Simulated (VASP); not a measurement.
# WC (P-6m2) in VASP: notebook, part 2 of 2

VASP 6.6.1. The steps go on from the part before.

## (3) Single point, LDA (9.82 Å³/atom)

This run uses another cell than the first one, of 9.82 Å³/atom.

File INCAR:

```
PREC     = Accurate       # precision mode
ENCUT    = 600            # plane-wave cutoff, eV
EDIFF    = 1E-6           # SCF threshold, eV
ISMEAR   = 0              # smearing method
SIGMA    = 0.05           # smearing width, eV
LREAL    = False          # projectors in reciprocal space
LASPH    = True           # aspherical terms in the spheres
NELM     = 120            # most SCF steps
ALGO     = Normal         # electronic algorithm
ISIF     = 2              # what is computed and relaxed
LWAVE    = False          # write WAVECAR
LCHARG   = False          # write CHGCAR
GGA      = CA             # functional
NBANDS   = 16             # bands
GGA_COMPAT= False
```

File KPOINTS:

```
Automatic mesh
0
Gamma
  10 10 8
```

File POSCAR:

```
WC
1.0
    2.8530810945      0.0000000000      0.0000000000
   -1.4265405473      2.4708407069      0.0000000000
    0.0000000000      0.0000000000      2.7859665657
W C
1 1
Direct
    0.0000000000      0.0000000000      0.0000000000
    0.6666666667      0.3333333333      0.5000000000
```

Potentials or basis: VASP PAW LDA potentials, release 64 (W_sv, C).

Command:

```console
cat potpaw_LDA.64/W_sv/POTCAR potpaw_LDA.64/C/POTCAR > POTCAR
mpirun -np 1 vasp_std > vasp.out
```

OUTCAR:

```text
PREC = Accurate
   ENCUT = 600
   EDIFF = 1E-6
   ISMEAR = 0
   LREAL = False
   LASPH = True
   NELM = 120
   ISIF = 2
   GGA = CA

 ion  position               nearest neighbor table
   1  0.000  0.000  0.000-   2 2.16   2 2.16   2 2.16   2 2.16   2 2.16   2 2.16
   2  0.667  0.333  0.500-   1 2.16   1 2.16   1 2.16   1 2.16   1 2.16   1 2.16

  LATTYP: Found a hexagonal cell.
 ALAT       =     2.8530810945
 C/A-ratio  =     0.9764764735

  Lattice vectors:

[... 643 lines left out ...]

------------------------ aborting loop because EDIFF is reached ----------------------------------------

  FORCE on cell =-STRESS in cart. coord.  units (eV):
  Direction    XX          YY          ZZ          XY          YZ          ZX
  --------------------------------------------------------------------------------------
  -------------------------------------------------------------------------------------
  Total        2.0399631      2.0399631      2.0968300     -0.0000000      0.0000000      0.0000000
  in kB      166.4171715    166.4171715    171.0562846     -0.0000000      0.0000000      0.0000000
  external PRESSURE =     167.9635425 kB  Pullay stress =       0.0000000 kB

 VOLUME and BASIS-vectors are now :
 -----------------------------------------------------------------------------
  energy-cutoff  :      600.00
  volume of cell :       19.64
      direct lattice vectors                 reciprocal lattice vectors
     2.853081094  0.000000000  0.000000000     0.350498274  0.202360273  0.000000000
    -1.426540547  2.470840707  0.000000000     0.000000000  0.404720546  0.000000000
     0.000000000  0.000000000  2.785966566     0.000000000  0.000000000  0.358941852

 POSITION                                       TOTAL-FORCE (eV/Angst)
 -----------------------------------------------------------------------------------
      0.00000      0.00000      0.00000        -0.000000      0.000000      0.000000
      1.42654      0.82361      1.39298         0.000000      0.000000      0.000000
 -----------------------------------------------------------------------------------
    total drift:                               -0.000000      0.000000      0.000000

  FREE ENERGIE OF THE ION-ELECTRON SYSTEM (eV)
  ---------------------------------------------------
  free  energy   TOTEN  =       -24.6677166626 eV

  energy  without entropy=      -24.6675746651  energy(sigma->0) =      -24.66764566
```

OSZICAR:

```text
N       E                     dE             d eps       ncg     rms          rms(c)
DAV:   1     0.118847057254E+03    0.11885E+03   -0.10312E+04  2248   0.139E+03
DAV:   2    -0.241912202962E+02   -0.14304E+03   -0.13805E+03  2624   0.364E+02
DAV:   3    -0.277424161657E+02   -0.35512E+01   -0.35388E+01  2488   0.534E+01
DAV:   4    -0.277614946537E+02   -0.19078E-01   -0.19077E-01  2872   0.443E+00
DAV:   5    -0.277616324974E+02   -0.13784E-03   -0.13784E-03  2528   0.360E-01    0.364E+01
DAV:   6    -0.247697848894E+02    0.29918E+01   -0.55681E+00  2744   0.256E+01    0.102E+01
DAV:   7    -0.247026396568E+02    0.67145E-01   -0.40399E-01  2352   0.513E+00    0.711E+00
DAV:   8    -0.246690365564E+02    0.33603E-01   -0.55747E-02  2512   0.180E+00    0.110E+00
DAV:   9    -0.246678333073E+02    0.12032E-02   -0.31300E-03  2464   0.378E-01    0.955E-02
DAV:  10    -0.246677163919E+02    0.11692E-03   -0.26919E-04  2736   0.189E-01    0.480E-02
DAV:  11    -0.246677166626E+02   -0.27070E-06   -0.93730E-06  2464   0.286E-02
   1 F= -.24667717E+02 E0= -.24667646E+02  d E =-.141998E-03
```

It used 11 s of CPU time on 1 thread of Intel(R) Xeon(R) Processor (Emerald Rapids), on a shared host.

What came out:

```
Free energy            : -24.6677 eV
Pressure               : 16.8 GPa
Band gap on the k mesh : zero (bands 9 and 10 overlap by 1.31 eV)
```

Levels at points of the mesh, in eV from the Fermi level:
| k point | band 7 | band 8 | band 9 | band 10 | band 11 | band 12 |
| --- | --- | --- | --- | --- | --- | --- |
| (0.00, 0.00, 0.00) | -3.61 | -3.61 | 0.08 | 3.40 | 3.40 | 5.87 |
| (0.50, 0.00, 0.00) | -3.93 | -3.88 | -0.50 | 2.42 | 4.80 | 5.21 |
| (0.00, 0.00, 0.50) | -2.22 | -2.22 | -0.73 | -0.73 | 3.83 | 4.60 |
| (0.50, 0.00, 0.50) | -4.66 | -4.27 | 0.43 | 4.73 | 5.68 | 7.15 |

Caveat: the cell stands under pressure; spin-orbit coupling is left out, which moves the levels of the heavy elements.

## (4) Single point, RPBE (11.19 Å³/atom)

This run uses another cell than the first one, of 11.19 Å³/atom.

File INCAR:

```
PREC = Accurate ; ENCUT = 600
EDIFF = 1E-6 ; ISMEAR = 0
SIGMA = 0.05 ; LREAL = F
LASPH = T ; NELM = 120
ALGO = Normal ; ISIF = 2
LWAVE = F ; LCHARG = T
GGA = RP ; LELF = T
LVHAR = T ; NBANDS = 16
GGA_COMPAT = F
```

KPOINTS is that of step 3.

File POSCAR:

```
WC
1.0
    2.9875055719      0.0000000000      0.0000000000
   -1.4937527860      2.5872557192      0.0000000000
    0.0000000000      0.0000000000      2.8952844728
W C
1 1
Direct
    0.0000000000      0.0000000000      0.0000000000
    0.6666666667      0.3333333333      0.5000000000
```

Potentials or basis: VASP PAW PBE potentials, release 64 (W_sv, C).

Command:

```console
cat potpaw_PBE.64/W_sv/POTCAR potpaw_PBE.64/C/POTCAR > POTCAR
mpirun -np 1 vasp_std > vasp.out
```

OUTCAR:

```text
PREC = Accurate
   ENCUT = 600
   EDIFF = 1E-6
   ISMEAR = 0
   LREAL = F
   LASPH = T
   NELM = 120
   ISIF = 2
   GGA = RP

 ion  position               nearest neighbor table
   1  0.000  0.000  0.000-   2 2.25   2 2.25   2 2.25   2 2.25   2 2.25   2 2.25
   2  0.667  0.333  0.500-   1 2.25   1 2.25   1 2.25   1 2.25   1 2.25   1 2.25

  LATTYP: Found a hexagonal cell.
 ALAT       =     2.9875055719
 C/A-ratio  =     0.9691310704

  Lattice vectors:

[... 641 lines left out ...]

 [... further k-points ...]

------------------------ aborting loop because EDIFF is reached ----------------------------------------

  FORCE on cell =-STRESS in cart. coord.  units (eV):
  Direction    XX          YY          ZZ          XY          YZ          ZX
  --------------------------------------------------------------------------------------
  -------------------------------------------------------------------------------------
  Total       -2.2406608     -2.2406608     -2.2006831      0.0000000     -0.0000000      0.0000000
  in kB     -160.4158904   -160.4158904   -157.5537574      0.0000000     -0.0000000      0.0000000
  external PRESSURE =    -159.4618461 kB  Pullay stress =       0.0000000 kB

 VOLUME and BASIS-vectors are now :
 -----------------------------------------------------------------------------
  energy-cutoff  :      600.00
  volume of cell :       22.38
      direct lattice vectors                 reciprocal lattice vectors
     2.987505572  0.000000000  0.000000000     0.334727409  0.193254960  0.000000000
    -1.493752786  2.587255719  0.000000000     0.000000000  0.386509920  0.000000000
     0.000000000  0.000000000  2.895284473     0.000000000  0.000000000  0.345389204

 POSITION                                       TOTAL-FORCE (eV/Angst)
 -----------------------------------------------------------------------------------
      0.00000      0.00000      0.00000         0.000000     -0.000000      0.000000
      1.49375      0.86242      1.44764        -0.000000      0.000000      0.000000
 -----------------------------------------------------------------------------------
    total drift:                               -0.000000      0.000000      0.000000

  FREE ENERGIE OF THE ION-ELECTRON SYSTEM (eV)
  ---------------------------------------------------
  free  energy   TOTEN  =       -21.3604924922 eV

  energy  without entropy=      -21.3602589713  energy(sigma->0) =      -21.36037573
```

stdout:

```text
POSCAR found type information on POSCAR W C
 POSCAR found :  2 types and       2 ions
 scaLAPACK will be used
 -----------------------------------------------------------------------------
|                                                                             |
|                                                                             |
|     You enforced a specific xc type in the INCAR file but a different       |
|     I HOPE YOU KNOW WHAT YOU ARE DOING!                                     |
|                                                                             |
 -----------------------------------------------------------------------------

 LDA part: xc-table for (Slater+PW92), standard interpolation
 POSCAR, INCAR and KPOINTS ok, starting setup
 FFT: planning ... GRIDC
 FFT: planning ... GRID_SOFT
 FFT: planning ... GRID
 WAVECAR not read
 entering main loop
```

It took 15 s on 1 thread of Intel Xeon 8481C, shared host; peak memory 0.16 GiB.

What came out:

```
Free energy            : -21.3605 eV
Pressure               : -15.9 GPa
Band gap on the k mesh : zero (bands 9 and 10 overlap by 1.07 eV)
```

Stress tensor (GPa, compression positive):
```
-16.04   0.00   0.00
  0.00 -16.04   0.00
  0.00   0.00 -15.76
```

Caveat: the cell stands under tension; the PAW data sets were made with another functional, which shifts forces and pressure a little; spin-orbit coupling is left out, which moves the levels of the heavy elements.

## (5) Single point, PBE

This run uses another cell than the first one, of 10.31 Å³/atom.

File INCAR:

```
SYSTEM = WC
  ALGO = Normal
  EDIFF = 1E-6
  ENCUT = 600
  GGA = PE
  GGA_COMPAT = .False.
  ISIF = 2
  ISMEAR = 0
  LASPH = .True.
  LCHARG = .False.
  LREAL = .False.
  LWAVE = .False.
  NBANDS = 16
  NELM = 120
  PREC = Accurate
  SIGMA = 0.05
```

File KPOINTS:

```
k-points
0
Gamma
  10 10 8
  0 0 0
```

File POSCAR:

```
WC
1.0
    2.9009900485      0.0000000000      0.0000000000
   -1.4504950242      2.5123310781      0.0000000000
    0.0000000000      0.0000000000      2.8280461283
W C
1 1
Direct
    0.0000000000      0.0000000000      0.0000000000
    0.6666666667      0.3333333333      0.5000000000
```

Command:

```console
cat potpaw_PBE.64/W_sv/POTCAR potpaw_PBE.64/C/POTCAR > POTCAR
mpirun -np 1 vasp_std > vasp.out
```

It took 11 s on 1 thread of Intel Xeon (Emerald Rapids), shared host; peak memory 0.16 GiB.

The run converged. Its results:

| Item | Value |
| --- | --- |
| Free energy | -22.4402 eV |
| Pressure | 9.5 GPa |
| Band gap on the k mesh | zero (bands 9 and 10 overlap by 1.22 eV) |

Stress tensor (GPa, compression positive):
```
9.42 0.00 0.00
0.00 9.42 0.00
0.00 0.00 9.74
```

Levels at points of the mesh, in eV from the Fermi level:
```tsv
k point	band 6	band 7	band 8	band 9	band 10	band 11	band 12	band 13
(0.00, 0.00, 0.00)	-4.36	-3.38	-3.38	0.08	3.26	3.26	5.66	5.66
(0.50, 0.00, 0.00)	-7.08	-3.65	-3.61	-0.49	2.36	4.56	4.91	6.90
(0.00, 0.00, 0.50)	-8.70	-2.06	-2.06	-0.59	-0.59	3.71	4.52	4.52
(0.50, 0.00, 0.50)	-6.51	-4.37	-4.22	0.29	4.47	5.36	6.69	9.24
```

Caveat: the cell stands under pressure; spin-orbit coupling is left out, which moves the levels of the heavy elements.

## (6) Single point, PBEsol (10.08 Å³/atom)

File INCAR:

```
ALGO = Normal ; EDIFF = 1E-6
ENCUT = 600 ; GGA = PS
GGA_COMPAT = False ; ISIF = 2
ISMEAR = 0 ; LASPH = True
LCHARG = True ; LELF = True
LREAL = False ; LVHAR = True
LWAVE = False ; NBANDS = 16
NELM = 120 ; PREC = Accurate
SIGMA = 0.05
```

File KPOINTS:

```
k-points
0
Gamma
  10 10 8
```

File POSCAR:

```
WC
1.0
    2.8789123300      0.0000000000      0.0000000000
   -1.4394561650      2.4932112131      0.0000000000
    0.0000000000      0.0000000000      2.8092088414
W C
1 1
Direct
    0.0000000000      0.0000000000      0.0000000000
    0.6666666667      0.3333333333      0.5000000000
```

Potentials or basis: VASP PAW PBE potentials, release 64 (W_sv, C).

Command:

```console
cat potpaw_PBE.64/W_sv/POTCAR potpaw_PBE.64/C/POTCAR > POTCAR
mpirun -np 1 vasp_std > vasp.out
```

Run time: 20 s. Hardware: 1 thread of Intel Xeon (Emerald Rapids), shared host; peak memory 0.16 GiB.

The run converged. Its results:

* Free energy: -23.8910 eV
* Pressure: 9.9 GPa
* Band gap on the k mesh: zero (bands 9 and 10 overlap by 1.26 eV)

Stress tensor (GPa, compression positive):
```
 9.78  0.00  0.00
 0.00  9.78  0.00
 0.00  0.00 10.14
```

Levels at points of the mesh, in eV from the Fermi level:
| k point | band 7 | band 8 | band 9 | band 10 | band 11 | band 12 |
| --- | --- | --- | --- | --- | --- | --- |
| (0.00, 0.00, 0.00) | -3.49 | -3.49 | 0.09 | 3.33 | 3.33 | 5.78 |
| (0.50, 0.00, 0.00) | -3.78 | -3.76 | -0.49 | 2.39 | 4.68 | 5.07 |
| (0.00, 0.00, 0.50) | -2.12 | -2.12 | -0.66 | -0.66 | 3.78 | 4.57 |
| (0.50, 0.00, 0.50) | -4.51 | -4.28 | 0.32 | 4.60 | 5.52 | 6.89 |

Caveat: the cell stands under pressure; the PAW data sets were made with another functional, which shifts forces and pressure a little; spin-orbit coupling is left out, which moves the levels of the heavy elements.

## (7) Overview

| task | level | potentials or basis | cell | gap on the mesh (eV) | pressure (GPa) |
| --- | --- | --- | --- | --- | --- |
| relaxation of shape and atoms at fixed volume | revPBE+D4 | VASP PAW PBE potentials, release 64 (W_sv, C) | relaxed from a = 2.878, b = 2.878, c = 2.808 Å, angles 90.0, 90.0, 120.0°, 2 atoms | none | 9.6 |
| single point | LDA | VASP PAW LDA potentials, release 64 (W_sv, C) | a = 2.853, b = 2.853, c = 2.786 Å, angles 90.0, 90.0, 120.0°, 2 atoms | none | 16.8 |
| single point | RPBE | VASP PAW PBE potentials, release 64 (W_sv, C) | a = 2.988, b = 2.988, c = 2.895 Å, angles 90.0, 90.0, 120.0°, 2 atoms | none | -15.9 |
| single point | PBE | VASP PAW PBE potentials, release 64 (W_sv, C) | a = 2.901, b = 2.901, c = 2.828 Å, angles 90.0, 90.0, 120.0°, 2 atoms | none | 9.5 |
| single point | PBEsol | VASP PAW PBE potentials, release 64 (W_sv, C) | a = 2.879, b = 2.879, c = 2.809 Å, angles 90.0, 90.0, 120.0°, 2 atoms | none | 9.9 |

Alike in all rows: no spin polarisation; k mesh 10 × 10 × 8; cutoff (eV) 600; smearing gaussian 0.05 eV.

Caveats: spin-orbit coupling is left out, which moves the levels of the heavy elements; the PAW data sets were made with another functional, which shifts forces and pressure a little (at least some runs); the cell stands under pressure (at least some runs); the cell stands under tension (at least some runs).

Total energies depend on the potentials used, so only differences within one code and one set of settings carry meaning.
